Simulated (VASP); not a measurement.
# LuPbSe3Br (P4/mmm) in VASP: single point with PBE

Aim: the single point of LuPbSe3Br with PBE.

Everything below comes from runs of VASP 6.6.1. Logs are shortened: lines on timing, memory, paths and dates and some standing lists are left out, and cuts for length are marked.

### Step 1. The cell of the first run

It takes space group P4/mmm (No. 123, tetragonal). The conventional cell has a = 4.392 Å, b = 4.392 Å, c = 10.073 Å, α = 90.00°, β = 90.00°, γ = 90.00°. Lu (site symmetry 4/mmm) has 2 Se at 2.51 Å and 4 Pb at 3.11 Å within 3.3 Å. Within 4.1 Å of Pb (site symmetry 4/mmm) lie 4 Lu at 3.11 Å and 8 Se at 3.99 Å. Se (site symmetry 4mm) has 1 Lu at 2.51 Å and 1 Se at 2.53 Å within 3.3 Å. Within 3.3 Å of Se (site symmetry 4/mmm) lie 2 Se at 2.53 Å and 4 Br at 3.11 Å. Br (site symmetry 4/mmm) has 12 Se at 3.11 to 4.00 Å within 4.1 Å.

The cell was generated, and may not be a known phase.

### Step 2. Single point, PBE

The input, INCAR:

```
ALGO = Normal
EDIFF = 1E-6
ENCUT = 600
GGA = PE
GGA_COMPAT = False
ISIF = 2
ISMEAR = 0
LASPH = True
LCHARG = False
LREAL = False
LWAVE = False
NBANDS = 41
NELM = 120
PREC = Accurate
SIGMA = 0.15
```

The input, KPOINTS:

```
k-points
0
Gamma
  3 3 1
```

The input, POSCAR:

```
LuPbSe3Br
1.0
    4.3917761754      0.0000000000      0.0000000000
    0.0000000000      4.3917761754      0.0000000000
    0.0000000000      0.0000000000     10.0729119020
Lu Pb Se Br
1 1 3 1
Direct
    0.0000000000      0.0000000000      0.0000000000
    0.5000000000      0.5000000000      0.0000000000
    0.0000000000      0.0000000000      0.2492838930
    0.0000000000      0.0000000000      0.7507161070
    0.0000000000      0.0000000000      0.5000000000
    0.5000000000      0.5000000000      0.5000000000
```

Potentials or basis: VASP PAW PBE potentials, release 64 (Lu, Pb_d, Se, Br).

On the command line:

```sh
$ cat potpaw_PBE.64/Lu/POTCAR potpaw_PBE.64/Pb_d/POTCAR potpaw_PBE.64/Se/POTCAR potpaw_PBE.64/Br/POTCAR > POTCAR
$ mpirun -np 1 vasp_std > vasp.out
```

OUTCAR:

```text
EDIFF = 1E-6
   ENCUT = 600
   GGA = PE
   ISIF = 2
   ISMEAR = 0
   LASPH = True
   LREAL = False
   NELM = 120
   PREC = Accurate

 ion  position               nearest neighbor table
   1  0.000  0.000  0.000-   3 2.51   4 2.51   2 3.11   2 3.11   2 3.11   2 3.11
   2  0.500  0.500  0.000-   1 3.11   1 3.11   1 3.11   1 3.11
   3  0.000  0.000  0.249-   1 2.51   5 2.53
   4  0.000  0.000  0.751-   1 2.51   5 2.53
   5  0.000  0.000  0.500-   3 2.53   4 2.53
   6  0.500  0.500  0.500-

  LATTYP: Found a simple tetragonal cell.
 ALAT       =     4.3917761754
 C/A-ratio  =     2.2935849870

  Lattice vectors:

 A1 = (   4.3917761754,   0.0000000000,   0.0000000000)
 A2 = (   0.0000000000,   4.3917761754,   0.0000000000)
 A3 = (   0.0000000000,   0.0000000000,  10.0729119020)

Analysis of symmetry for initial positions (statically):
=====================================================================
 Subroutine PRICEL returns:
 Original cell was already a primitive cell.

 Routine SETGRP: Setting up the symmetry group for a
 simple tetragonal supercell.

 Subroutine GETGRP returns: Found 16 space group operations
 (whereof 16 operations were pure point group operations)
 out of a pool of 16 trial point group operations.

The static configuration has the point symmetry D_4h.

Analysis of symmetry for dynamics (positions and initial velocities):
=====================================================================
 Subroutine PRICEL returns:
 Original cell was already a primitive cell.

 Routine SETGRP: Setting up the symmetry group for a
 simple tetragonal supercell.

 Subroutine GETGRP returns: Found 16 space group operations
 (whereof 16 operations were pure point group operations)
 out of a pool of 16 trial point group operations.

The dynamic configuration has the point symmetry D_4h.

 Subroutine INISYM returns: Found 16 space group operations
 (whereof 16 operations are pure point group operations),
 and found     1 'primitive' translations

----------------------------------------------------------------------------------------

                                     Primitive cell

  volume of cell :     194.2833

  direct lattice vectors                    reciprocal lattice vectors
     4.391776175  0.000000000  0.000000000     0.227698307  0.000000000  0.000000000
     0.000000000  4.391776175  0.000000000     0.000000000  0.227698307  0.000000000
     0.000000000  0.000000000 10.072911902     0.000000000  0.000000000  0.099276159

  length of vectors
     4.391776175  4.391776175 10.072911902     0.227698307  0.227698307  0.099276159

  position of ions in fractional coordinates (direct lattice)
     0.000000000  0.000000000  0.000000000
     0.500000000  0.500000000  0.000000000
     0.000000000  0.000000000  0.249283893
     0.000000000  0.000000000  0.750716107
     0.000000000  0.000000000  0.500000000
     0.500000000  0.500000000  0.500000000

  ion indices of the primitive-cell ions
   primitive index   ion index
                 1           1
                 2           2
                 3           3
                 4           4
                 5           5
                 6           6

----------------------------------------------------------------------------------------

 KPOINTS: k-points

Automatic generation of k-mesh.
 Grid dimensions read from file:
 generate k-points for:    3    3    1

 Generating k-lattice:

  Cartesian coordinates                     Fractional coordinates (reciprocal lattice)
     0.075899436  0.000000000  0.000000000     0.333333333  0.000000000  0.000000000
     0.000000000  0.075899436  0.000000000     0.000000000  0.333333333  0.000000000
     0.000000000  0.000000000  0.099276159     0.000000000  0.000000000  1.000000000

  Length of vectors
     0.075899436  0.075899436  0.099276159

  Shift w.r.t. Gamma in fractional coordinates (k-lattice)
     0.000000000  0.000000000  0.000000000

 Subroutine IBZKPT returns following result:
 ===========================================

 Found      3 irreducible k-points:

 Following reciprocal coordinates:
            Coordinates               Weight
  0.000000  0.000000  0.000000      1.000000
  0.333333  0.000000  0.000000      4.000000
  0.333333  0.333333  0.000000      4.000000
   k-points           NKPTS =      3   k-points in BZ     NKDIM =      3   number of bands    NBANDS=     41
   number of dos      NEDOS =    301   number of ions     NIONS =      6
   total plane-waves  NPLWV = 103680
   dimension x,y,z NGX =    36 NGY =   36 NGZ =   80
   dimension x,y,z NGXF=    72 NGYF=   72 NGZF=  160
   ions per type =               1   1   3   1
   NGX,Y,Z   is equivalent  to a cutoff of  13.63, 13.63, 13.20 a.u.
   NGXF,Y,Z  is equivalent  to a cutoff of  27.25, 27.25, 26.41 a.u.
 SYSTEM =  unknown system
   PREC   = accura    normal or accurate (medium, high low for compatibility)
   ISTART =      0    job   : 0-new  1-cont  2-samecut
   ICHARG =      2    charge: 1-file 2-atom 10-const
   ISPIN  =      1    spin polarized calculation?
   LNONCOLLINEAR =      F non collinear calculations
   LSORBIT =      F    spin-orbit coupling
   LASPH  =      T    aspherical Exc in radial PAW
   ENCUT  =  600.0 eV  44.10 Ry    6.64 a.u.   8.77  8.77 20.12*2*pi/ulx,y,z
   NELM   =    120;   NELMIN=  2; NELMDL= -5     # of ELM steps
   EDIFF  = 0.1E-05   stopping-criterion for ELM
   LREAL  =      F    real-space projection
   EDIFFG = 0.1E-04   stopping-criterion for IOM
   NSW    =      0    number of steps for IOM
   IBRION =     -1    ionic relax: 0-MD 1-quasi-New 2-CG
   NFREE  =      0    steps in history (QN), initial steepest desc. (CG)
   ISIF   =      2    stress and relaxation
   ISYM   =      2    0-nonsym 1-usesym 2-fastsym
   POTIM  = 0.5000    time-step for ionic-motion
   TEBEG  =    0.0;   TEEND  =   0.0 temperature during run
   PSTRESS=    0.0 pullay stress
   NELECT =      64.0000    total number of electrons
   NUPDOWN=      -1.0000    fix difference up-down
   EMIN   =  10.00;   EMAX   =-10.00  energy-range for DOS
   EFERMI =   0.00;   METHOD = LEGACY
   ISMEAR =     0;   SIGMA  =   0.15  broadening in eV -4-tet -1-fermi 0-gaus
   EFERMI_NEDOS =   21; number of points for ismear=-14 and -15
   IALGO  =     38    algorithm
   IMIX   =      4    mixing-type and parameters
     AMIX     =   0.40;   BMIX     =  1.00
     AMIX_MAG =   1.60;   BMIX_MAG =  1.00
  volume/ion in A,a.u.               =      32.38       218.51
  Fermi-wavevector in a.u.,A,eV,Ry     =   1.130637  2.136593 17.392857  1.278339
  Thomas-Fermi vector in A             =   2.267333
   LORBIT       =      0    0 simple, 1 ext, 2 COOP (PROOUT), +10 PAW based schemes
   GGA     = PE    functional components
   LHFCALC =     F    Hartree Fock is set to
   AEXX    =    0.0000 exact exchange contribution
   IVDW    =     0    specifies the selected vdW correction
   LEPSILON=     F    determine dielectric tensor
   LRPA    =     F    only Hartree local field effects (RPA)
 non-spin polarized calculation
 Gauss-broadening in eV      SIGMA  =   0.15
  energy-cutoff  :      600.00
  volume of cell :      194.28
 maximum number of plane-waves:      6494
 NGX is ok and might be reduce to    36

 number of electron      64.0000007 magnetization

 Free energy of the ion-electron system (eV)
  ---------------------------------------------------
  ext. energy  EPLUGINS =         0.00000000
  ---------------------------------------------------
  free energy    TOTEN  =       -20.73888820 eV

  energy without entropy =      -20.67914667  energy(sigma->0) =      -20.70901744

 E-fermi :   1.8592     XC(G=0):  -8.6299

 val. band max:        1.5570539240   @ k =   0.3333   0.0000   0.0000
 cond. band min:       1.8991851996   @ k =   0.3333   0.3333   0.0000
 fundamental gap:      0.3421312757
 Fermi energy:         1.8592457464

 k-point     1 :       0.0000    0.0000    0.0000
  band No.  band energies     occupation
      1     -53.9672      2.00000
      2     -24.7204      2.00000
      3     -24.7204      2.00000
      4     -24.7108      2.00000
      5     -15.2322      2.00000
      6     -15.1364      2.00000
[... 33 lines left out ...]
     40       5.7110      0.00000
     41       5.7110      0.00000

 k-point     2 :       0.3333    0.0000    0.0000
  band No.  band energies     occupation
      1     -53.9669      2.00000
      2     -24.7430      2.00000
      3     -24.7244      2.00000
      4     -24.7097      2.00000
      5     -15.2145      2.00000
      6     -15.1414      2.00000
[... 33 lines left out ...]
     40       7.9867      0.00000
     41       8.0418      0.00000

 k-point     3 :       0.3333    0.3333    0.0000
  band No.  band energies     occupation
      1     -53.9667      2.00000
      2     -24.7412      2.00000
      3     -24.7357      2.00000
      4     -24.7081      2.00000
      5     -15.2140      2.00000
      6     -15.1430      2.00000
[... 33 lines left out ...]
     40       6.0629      0.00000
     41       7.5860      0.00000

------------------------ aborting loop because EDIFF is reached ----------------------------------------

  FORCE on cell =-STRESS in cart. coord.  units (eV):
  Direction    XX          YY          ZZ          XY          YZ          ZX
  --------------------------------------------------------------------------------------
  -------------------------------------------------------------------------------------
  Total        0.2007746      0.2007746      0.3777356      0.0000000      0.0000000      0.0000000
  in kB        1.6557088      1.6557088      3.1150361      0.0000000      0.0000000      0.0000000
  external PRESSURE =       2.1421512 kB  Pullay stress =       0.0000000 kB

 VOLUME and BASIS-vectors are now :
 -----------------------------------------------------------------------------
  energy-cutoff  :      600.00
  volume of cell :      194.28
      direct lattice vectors                 reciprocal lattice vectors
     4.391776175  0.000000000  0.000000000     0.227698307  0.000000000  0.000000000
     0.000000000  4.391776175  0.000000000     0.000000000  0.227698307  0.000000000
     0.000000000  0.000000000 10.072911902     0.000000000  0.000000000  0.099276159

 POSITION                                       TOTAL-FORCE (eV/Angst)
 -----------------------------------------------------------------------------------
      0.00000      0.00000      0.00000         0.000000      0.000000      0.000000
      2.19589      2.19589      0.00000         0.000000      0.000000      0.000000
      0.00000      0.00000      2.51101        -0.000000     -0.000000      0.034677
      0.00000      0.00000      7.56190        -0.000000      0.000000     -0.034677
      0.00000      0.00000      5.03646         0.000000      0.000000      0.000000
      2.19589      2.19589      5.03646         0.000000      0.000000      0.000000
 -----------------------------------------------------------------------------------
    total drift:                                0.000000      0.000000     -0.000000

  FREE ENERGIE OF THE ION-ELECTRON SYSTEM (eV)
  ---------------------------------------------------
  free  energy   TOTEN  =       -20.7388882018 eV

  energy  without entropy=      -20.6791466747  energy(sigma->0) =      -20.70901744
```

Wall time 95 s (1 thread of Intel Xeon 8481C, shared host); peak memory 0.32 GiB.

Results:

- Free energy: -20.7389 eV
- Pressure: 0.2 GPa
- Largest force: 0.035 eV/Å
- Band gap on the k mesh: zero (bands 32 and 33 overlap by 0.96 eV)

Forces in eV/Å, atoms in the order of the input:
```
Lu   0.000  0.000  0.000
Pb   0.000  0.000  0.000
Se   0.000  0.000  0.035
Se   0.000  0.000 -0.035
Se   0.000  0.000  0.000
Br   0.000  0.000  0.000
```

Levels at points of the mesh, in eV from the Fermi level:
```tsv
k point	band 27	band 28	band 29	band 30	band 31	band 32	band 33	band 34	band 35	band 36
(0.00, 0.00, 0.00)	-1.36	-1.36	-0.93	-0.93	0.46	0.65	0.65	1.06	1.86	1.86
```

Caveat: the k points lie up to 0.62 Å⁻¹ apart, too coarse for converged energies and pressures of a metal; spin-orbit coupling is left out, which moves the levels of the heavy elements.

The gap in the log of VASP goes by the Fermi energy; the results here count the filled bands.